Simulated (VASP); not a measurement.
The system is CdSe.

```xyz
16
Lattice="-6.4500 3.7239 7.0200 6.4500 -3.7239 7.0200 2.1500 3.7239 -7.0200" Properties=species:S:1:pos:R:3 pbc="T T T"
Cd    0.0000    2.4826    0.0000
Cd    0.0000    2.4826    7.0200
Cd   -4.3000    2.4826    7.0200
Cd    2.1500   -1.2413    7.0200
Cd    2.1500    1.2413    3.5100
Cd   -4.3000    4.9652    3.5100
Cd   -2.1500    1.2413   10.5300
Cd   -2.1500    1.2413    3.5100
Se    0.0000    2.4826    2.7027
Se    6.4500   -1.2413    2.7027
Se    2.1500   -1.2413    2.7027
Se    2.1500   -1.2413    9.7227
Se    2.1500    1.2413    6.2127
Se    2.1500    1.2413   -0.8073
Se    4.3000   -2.4826    6.2127
Se   -2.1500    1.2413    6.2127
```

Base run:

* Program: VASP 6.6.1
* Functional: r2SCAN
* Potentials or basis: VASP PAW PBE potentials, release 64 (Cd, Se)
* Cutoff: 520 eV
* k mesh: 5 × 5 × 5
* Occupations: gaussian, width 0.01 eV
* Spin: no spin polarisation

Its results: band gap on the k mesh 1.19 eV; pressure 1.8 GPa; largest force 0.284 eV/Å.

Question: The run is repeated on the same cell with these changes: functional from r2SCAN to PBEsol. What comes out?

Answer: Band gap on the k mesh 0.58 eV; pressure 0.5 GPa; largest force 0.272 eV/Å.

Caveats: the PAW data sets were made with another functional, which shifts forces and pressure a little; semilocal functionals underestimate gaps, and a narrow one can read as zero (at least some runs).

Time and hardware: of two timed runs behind this (inputs of 16 atoms), the shorter needed 4.4 min of wall time and the longer 6.6 min, on one NVIDIA H100 GPU, with one MPI rank of AMD EPYC 7R13 (Zen 3). Launch command: `mpirun -np 1 vasp_std > vasp.out`. The hosts and some GPUs were shared, so the times are rough.
